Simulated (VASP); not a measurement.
# CuSb in VASP: notebook

Runs on CuSb. Level: r2SCAN. Tasks: single point.

Everything below comes from runs of VASP 6.6.1. Logs are shortened: lines on timing, memory, paths and dates and some standing lists are left out, and cuts for length are marked.

## 1. The cell of the first run

It takes space group Imm2 (No. 44, orthorhombic). Conventional cell: a = 4.060 Å, b = 4.142 Å, c = 5.800 Å, α = 90.00°, β = 90.00°, γ = 90.00°. Within 3.3 Å of Cu (site symmetry mm2) lie 4 Sb at 2.49 to 2.53 Å. Sb (site symmetry mm2) has 4 Cu at 2.49 to 2.53 Å within 3.3 Å.

## 2. Single point, r2SCAN

POSCAR reads:

```
CuSb
1.0
    0.0000000000      2.8711433930      2.8711433930
    2.9001448414     -0.0290014484      2.9001448414
    2.9001448414      2.9001448414     -0.0290014484
Cu Sb
1 1
Direct
    0.0000000000      0.0000000000      0.0000000000
    0.2500000000      0.2500000000      0.2500000000
```

INCAR.step1 reads:

```
ALGO = Normal
EDIFF = 1E-5
ENCUT = 660
GGA = PE
GGA_COMPAT = F
ISMEAR = 0
LASPH = T
LCHARG = F
LREAL = F
LWAVE = T
NBANDS = 15
NELM = 120
PREC = Accurate
SIGMA = 0.05
```

INCAR.step2 reads:

```
ALGO = Normal
EDIFF = 1E-6
ENCUT = 660
GGA_COMPAT = F
ISIF = 2
ISMEAR = 0
ISTART = 1
LASPH = T
LCHARG = T
LELF = T
LMIXTAU = T
LREAL = F
LVHAR = T
LWAVE = F
METAGGA = R2SCAN
NBANDS = 15
NELM = 120
PREC = Accurate
SIGMA = 0.05
```

KPOINTS reads:

```
k-points
0
Gamma
  10 10 10
```

Potentials or basis: VASP PAW PBE potentials, release 64 (Cu, Sb).

Command:

```
$ cat potpaw_PBE.64/Cu/POTCAR potpaw_PBE.64/Sb/POTCAR > POTCAR
$ cp INCAR.step1 INCAR
$ mpirun -np 1 vasp_std > vasp.out
$ cp INCAR.step2 INCAR
$ mpirun -np 1 vasp_std > vasp.out
```

OUTCAR:

```text
EDIFF = 1E-6
   ENCUT = 660
   ISIF = 2
   ISMEAR = 0
   ISTART = 1
   LASPH = T
   LREAL = F
   METAGGA = R2SCAN
   NELM = 120
   PREC = Accurate

 ion  position               nearest neighbor table
   1  0.000  0.000  0.000-   2 2.49   2 2.49   2 2.53   2 2.53
   2  0.250  0.250  0.250-   1 2.49   1 2.49   1 2.53   1 2.53

  LATTYP: Found a body centered orthorhombic cell.
 ALAT       =     4.0604099259
 B/A-ratio  =     1.0202020202
 C/A-ratio  =     1.4284985478

  Lattice vectors:

 A1 = (  -2.9001448414,   0.0290014484,  -2.9001448414)
 A2 = (  -2.9001448414,  -0.0290014484,   2.9001448414)
 A3 = (   2.9001448414,   2.9001448414,  -0.0290014484)

Analysis of symmetry for initial positions (statically):
=====================================================================
 Subroutine PRICEL returns:
 Original cell was already a primitive cell.

 Routine SETGRP: Setting up the symmetry group for a
 body centered orthorhombic supercell.

 Subroutine GETGRP returns: Found  4 space group operations
 (whereof  4 operations were pure point group operations)
 out of a pool of  8 trial point group operations.

The static configuration has the point symmetry C_2v.

Analysis of symmetry for dynamics (positions and initial velocities):
=====================================================================
 Subroutine PRICEL returns:
 Original cell was already a primitive cell.

 Routine SETGRP: Setting up the symmetry group for a
 body centered orthorhombic supercell.

 Subroutine GETGRP returns: Found  4 space group operations
 (whereof  4 operations were pure point group operations)
 out of a pool of  8 trial point group operations.

The dynamic configuration has the point symmetry C_2v.

 Subroutine INISYM returns: Found  4 space group operations
 (whereof  4 operations are pure point group operations),
 and found     1 'primitive' translations

----------------------------------------------------------------------------------------

                                     Primitive cell

  volume of cell :      48.7804

  direct lattice vectors                    reciprocal lattice vectors
     0.000000000  2.871143393  2.871143393    -0.172405182  0.174146649  0.174146649
     2.900144841 -0.029001448  2.900144841     0.172405182 -0.170698200  0.170698200
     2.900144841  2.900144841 -0.029001448     0.172405182  0.170698200 -0.170698200

  length of vectors
[... 87 lines left out ...]
   NFREE  =      0    steps in history (QN), initial steepest desc. (CG)
   ISIF   =      2    stress and relaxation
   ISYM   =      2    0-nonsym 1-usesym 2-fastsym
   POTIM  = 0.5000    time-step for ionic-motion
   TEBEG  =    0.0;   TEEND  =   0.0 temperature during run
   PSTRESS=    0.0 pullay stress
   NELECT =      16.0000    total number of electrons
   NUPDOWN=      -1.0000    fix difference up-down
   EMIN   =  10.00;   EMAX   =-10.00  energy-range for DOS
   EFERMI =   0.00;   METHOD = LEGACY
   ISMEAR =     0;   SIGMA  =   0.05  broadening in eV -4-tet -1-fermi 0-gaus
   EFERMI_NEDOS =   21; number of points for ismear=-14 and -15
   IALGO  =     38    algorithm
   IMIX   =      4    mixing-type and parameters
     AMIX     =   0.40;   BMIX     =  1.00
     AMIX_MAG =   1.60;   BMIX_MAG =  1.00
  volume/ion in A,a.u.               =      24.39       164.59
  Fermi-wavevector in a.u.,A,eV,Ry     =   1.129015  2.133529 17.342997  1.274674
  Thomas-Fermi vector in A             =   2.265707
   LORBIT       =      0    0 simple, 1 ext, 2 COOP (PROOUT), +10 PAW based schemes
   METAGGA = R2SCAN    functional components
   LHFCALC =     F    Hartree Fock is set to
   AEXX    =    0.0000 exact exchange contribution
   IVDW    =     0    specifies the selected vdW correction
   LEPSILON=     F    determine dielectric tensor
   LRPA    =     F    only Hartree local field effects (RPA)
 non-spin polarized calculation
 Gauss-broadening in eV      SIGMA  =   0.05
  energy-cutoff  :      660.00
  volume of cell :       48.78
 maximum number of plane-waves:      1900
 NGX is ok and might be reduce to    36
   NGX = 17   NGY = 17   NGZ = 17

 number of electron      16.0000006 magnetization

 Free energy of the ion-electron system (eV)
  ---------------------------------------------------
  ext. energy  EPLUGINS =         0.00000000
  ---------------------------------------------------
  free energy    TOTEN  =       -35.85225050 eV

  energy without entropy =      -35.85037281  energy(sigma->0) =      -35.85131166

 E-fermi :   4.8887     XC(G=0): -10.1927

 val. band max:        4.8867901202   @ k =  -0.2000   0.2000   0.2000
 cond. band min:       4.8913354176   @ k =   0.4000   0.2000  -0.0000
 fundamental gap:      0.0045452974
 Fermi energy:         4.8886702485

 k-point     1 :       0.0000    0.0000    0.0000
  band No.  band energies     occupation
      1      -6.1881      2.00000
      2       1.1704      2.00000
      3       1.1736      2.00000
      4       1.1779      2.00000
      5       1.8362      2.00000
      6       1.8364      2.00000
      7       7.6063      0.00000
      8       7.6660      0.00000
      9       7.7380      0.00000
     10      10.2589      0.00000
     11      10.8880      0.00000
     12      11.0782      0.00000
     13      11.1877      0.00000
     14      14.2770      0.00000
[... 401 lines left out ...]
      2       0.6957      2.00000
      3       1.1810      2.00000
      4       1.3467      2.00000
      5       1.8051      2.00000
      6       1.8666      2.00000
      7       2.6967      2.00000
      8       3.9758      2.00000
      9       6.0323      0.00000
     10      10.4579      0.00000
     11      12.3156      0.00000
     12      12.7526      0.00000
     13      14.3262      0.00000
     14      15.1511      0.00000
     15      17.0432      0.00000

 [... further k-points ...]
[... 5 lines left out ...]
  --------------------------------------------------------------------------------------
  -------------------------------------------------------------------------------------
  Total       -0.0047037      0.0294675      0.0294675      0.0000000      0.2959252      0.0000000
  in kB       -0.1544904      0.9678508      0.9678508      0.0000000      9.7195657      0.0000000
  external PRESSURE =       0.5937371 kB  Pullay stress =       0.0000000 kB

 VOLUME and BASIS-vectors are now :
 -----------------------------------------------------------------------------
  energy-cutoff  :      660.00
  volume of cell :       48.78
      direct lattice vectors                 reciprocal lattice vectors
     0.000000000  2.871143393  2.871143393    -0.172405182  0.174146649  0.174146649
     2.900144841 -0.029001448  2.900144841     0.172405182 -0.170698200  0.170698200
     2.900144841  2.900144841 -0.029001448     0.172405182  0.170698200 -0.170698200

 POSITION                                       TOTAL-FORCE (eV/Angst)
 -----------------------------------------------------------------------------------
      0.00000      0.00000      0.00000        -0.187290      0.000000      0.000000
      1.45007      1.43557      1.43557         0.187290      0.000000     -0.000000
 -----------------------------------------------------------------------------------
    total drift:                               -0.003318     -0.000000     -0.000000

  FREE ENERGIE OF THE ION-ELECTRON SYSTEM (eV)
  ---------------------------------------------------
  free  energy   TOTEN  =       -35.8522505033 eV

  energy  without entropy=      -35.8503728073  energy(sigma->0) =      -35.85131166
```

It took 22 min on 1 thread of Oxide Virtual Turin-like, shared host; peak memory 0.32 GiB.

What came out:

- Free energy: -35.8523 eV
- Pressure: 0.1 GPa
- Largest force: 0.187 eV/Å
- Band gap on the k mesh: zero (bands 8 and 9 overlap by 4.08 eV)

Forces in eV/Å, atoms in the order of the input:
```
Cu  -0.187  0.000  0.000
Sb   0.187  0.000  0.000
```

Stress tensor (GPa, compression positive):
```
-0.02  0.00  0.00
 0.00  0.10  0.97
 0.00  0.97  0.10
```

Levels at points of the mesh, in eV from the Fermi level:
```tsv
k point	band 5	band 6	band 7	band 8	band 9	band 10	band 11	band 12
(0.00, 0.00, 0.00)	-3.05	-3.05	2.72	2.78	2.85	5.37	6.00	6.19
(0.50, 0.00, 0.00)	-3.03	-3.02	-2.86	1.16	1.19	4.60	6.70	6.84
(0.00, 0.50, 0.00)	-3.03	-3.02	-2.86	1.28	1.32	4.77	6.80	6.94
(0.50, 0.50, 0.00)	-2.99	-2.90	-2.68	-0.87	-0.86	3.85	4.07	13.37
(0.00, 0.50, 0.50)	-2.99	-2.90	-2.68	-1.00	-0.73	3.78	4.14	13.40
```

Caveat: the PAW data sets were made with another functional, which shifts forces and pressure a little; spin-orbit coupling is left out, which moves the levels of the heavy elements.

## 3. Single point, r2SCAN (atoms moved at random and the cell strained at random)

POSCAR reads:

```
CuSb
1.0
   -0.0565188354      2.8763814479      2.8810784345
    2.8301685420     -0.0427536989      2.8673132980
    2.8285386905      2.8609864600     -0.0411238474
Cu Sb
1 1
Direct
    0.0005208479     -0.0155246547      0.0112308790
    0.2494791521      0.2655246547      0.2387691210
```

INCAR.step1 reads:

```
ALGO = Normal
EDIFF = 1E-5
ENCUT = 660
GGA = PE
GGA_COMPAT = False
ISMEAR = 0
LASPH = True
LCHARG = False
LREAL = False
LWAVE = True
NBANDS = 15
NELM = 120
PREC = Accurate
SIGMA = 0.05
```

INCAR.step2 reads:

```
ALGO = Normal
EDIFF = 1E-6
ENCUT = 660
GGA_COMPAT = False
ISIF = 2
ISMEAR = 0
ISTART = 1
LASPH = True
LCHARG = False
LMIXTAU = True
LREAL = False
LWAVE = False
METAGGA = R2SCAN
NBANDS = 15
NELM = 120
PREC = Accurate
SIGMA = 0.05
```

KPOINTS is that of step 2.

Potentials or basis: VASP PAW PBE potentials, release 64 (Cu, Sb).

Command:

```
$ cat potpaw_PBE.64/Cu/POTCAR potpaw_PBE.64/Sb/POTCAR > POTCAR
$ cp INCAR.step1 INCAR
$ mpirun -np 1 vasp_std > vasp.out
$ cp INCAR.step2 INCAR
$ mpirun -np 1 vasp_std > vasp.out
```

Run time: 63 min. Hardware: 1 thread of Oxide Virtual Turin-like, shared host; peak memory 0.62 GiB.

It converged, with:

```yaml
Free_energy: -35.8065 eV
Pressure: 1.8 GPa
Largest_force: 0.821 eV/Å
Band_gap_on_the_k_mesh: zero (bands 8 and 9 overlap by 4.18 eV)
```

Forces on the atoms (eV/Å):
```
Cu   0.202 -0.685  0.405
Sb  -0.202  0.685 -0.405
```

Stress tensor (GPa, compression positive):
```
 1.97 -2.09  3.29
-2.09  1.75 -0.75
 3.29 -0.75  1.71
```

Levels at points of the mesh, in eV from the Fermi level:
```tsv
k point	band 6	band 7	band 8	band 9	band 10	band 11
(0.00, 0.00, 0.00)	-3.12	2.68	2.82	2.99	5.50	5.99
(0.50, 0.00, 0.00)	-3.06	-2.93	1.13	1.58	4.87	6.68
(0.00, 0.50, 0.00)	-3.12	-3.02	1.07	1.34	4.92	6.83
(0.50, 0.50, 0.00)	-2.99	-2.74	-0.98	-0.74	3.74	4.26
(0.00, 0.00, 0.50)	-3.05	-2.87	1.25	1.46	4.73	6.59
(0.50, 0.00, 0.50)	-2.99	-2.73	-1.03	-0.71	3.86	4.12
(0.00, 0.50, 0.50)	-2.97	-2.70	-0.98	-0.90	3.73	4.05
(0.50, 0.50, 0.50)	-3.06	-2.91	0.94	1.33	4.53	6.46
```

Caveat: the cell differs from its parent crystal (atoms moved at random and the cell strained at random); the PAW data sets were made with another functional, which shifts forces and pressure a little; spin-orbit coupling is left out, which moves the levels of the heavy elements.
